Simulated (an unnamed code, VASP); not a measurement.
Two plane-wave programs on CdI2

The input POSCAR:

```
CdI2
1.0
    4.2470087284      0.0000000000      0.0000000000
   -2.1235043642      3.6780174489      0.0000000000
    0.0000000000      0.0000000000      6.8950251473
Cd I
1 2
Direct
    0.0000000000      0.0000000000      0.0000000000
    0.3333333333      0.6666666667      0.2493934756
    0.6666666667      0.3333333333      0.7506065244
```

File INCAR.step1:

```
SYSTEM = CdI2
ALGO     = Normal         ! electronic algorithm
EDIFF    = 1E-5           ! SCF threshold, eV
ENCUT    = 550            ! plane-wave cutoff, eV
GGA      = PE             ! functional
GGA_COMPAT= .False.      
ISMEAR   = 0              ! smearing method
LASPH    = .True.         ! aspherical terms in the spheres
LCHARG   = .False.        ! write CHGCAR
LREAL    = .False.        ! projectors in reciprocal space
LWAVE    = .True.         ! write WAVECAR
NBANDS   = 20             ! bands
NELM     = 120            ! most SCF steps
PREC     = Accurate       ! precision mode
SIGMA    = 0.01           ! smearing width, eV
```

File INCAR.step2:

```
SYSTEM = CdI2
ALGO     = Normal         ! electronic algorithm
EDIFF    = 1E-6           ! SCF threshold, eV
ENCUT    = 550            ! plane-wave cutoff, eV
GGA_COMPAT= .False.      
ISIF     = 2              ! what is computed and relaxed
ISMEAR   = 0              ! smearing method
ISTART   = 1            
LASPH    = .True.         ! aspherical terms in the spheres
LCHARG   = .False.        ! write CHGCAR
LMIXTAU  = .True.       
LREAL    = .False.        ! projectors in reciprocal space
LWAVE    = .False.        ! write WAVECAR
METAGGA  = R2SCAN         ! meta-GGA
NBANDS   = 20             ! bands
NELM     = 120            ! most SCF steps
PREC     = Accurate       ! precision mode
SIGMA    = 0.01           ! smearing width, eV
```

File KPOINTS:

```
k-points
0
Gamma
  12 12 4
  0 0 0
```

Input for the unnamed code:

```yaml
crystal:
  lattice:
    - [4.2470087284, 0.0, 0.0]
    - [-2.1235043642, 3.6780174489, 0.0]
    - [0.0, 0.0, 6.8950251473]
  atoms:
    - { symbol: Cd, position: [0.0, 0.0, 0.0] }
    - { symbol: I, position: [0.3333333333, 0.6666666667, 0.2493934756] }
    - { symbol: I, position: [0.6666666667, 0.3333333333, 0.7506065244] }
kpoints:
  mp_grid: { grid: [12, 12, 4] }
  band_path:
    path:
      - [0.0, 0.0, 0.0]
      - [0.5, 0.0, 0.0]
      - [0.3333333333, 0.3333333333, 0.0]
      - [0.0, 0.0, 0.5]
      - [0.5, 0.0, 0.5]
      - [0.3333333333, 0.3333333333, 0.5]
      - [-0.119792, 0.119792, 0.213542]
      - [0.0, 0.455729, 0.359375]
    npoints: 1
hamiltonian:
  xc: r2scan
scf:
  occupations: { method: fixed }
  n_extra_bands: 4
output:
  forces: true
  stress: true
  eigenvalues: true
```

Alike in both runs: task single point; functional r2SCAN; k mesh 12 × 12 × 4; no spin polarisation.

|  | VASP | unnamed code |
| --- | --- | --- |
| version | VASP 6.6.1 | unnamed code |
| potentials or method | VASP PAW PBE potentials, release 64 (Cd, I) | plane waves, PAW |
| plane-wave cutoff (eV) | 550 | 500 |
| occupations | gaussian, width 0.01 eV | fixed |
| valence electrons in the cell | 26 | 54 |

The unnamed code gave:

* gap on the k mesh at the Fermi level (eV): 2.81
* pressure (GPa): 0.8
* rms of the force components (eV/Å): 0.002

**Question.** Which values does VASP return?

**Answer.** gap on the k mesh at the Fermi level (eV): 2.80; pressure (GPa): 0.9; rms of the force components (eV/Å): 0.009.

VASP's potentials were made for PBE, not for r2SCAN. Atom by atom the forces differ by 0.011 eV/Å (rms over components). VASP's potentials hold 26 valence electrons a cell and the unnamed code's 54, so a difference there can come from the potentials and not from the codes.

Spin-orbit coupling is off throughout.

How long it took:

|  | unnamed code | VASP |
| --- | --- | --- |
| wall time | 11 s | not given |
| run on | 4 threads | 1 core |
| processor | Arm Neoverse V1 | virtual AMD Turin |
| launch command | `dft run input.yaml --threads 4 --pin off --max-ram 4608MiB --backend cpu --events-out ev --progress --plain --runs-dir out` | `mpirun -np 1 vasp_std > vasp.out` |

Each time is that of a single run on a host shared with other jobs, which can slow it. A time includes anything else that the run computed. The unnamed code was a development build.
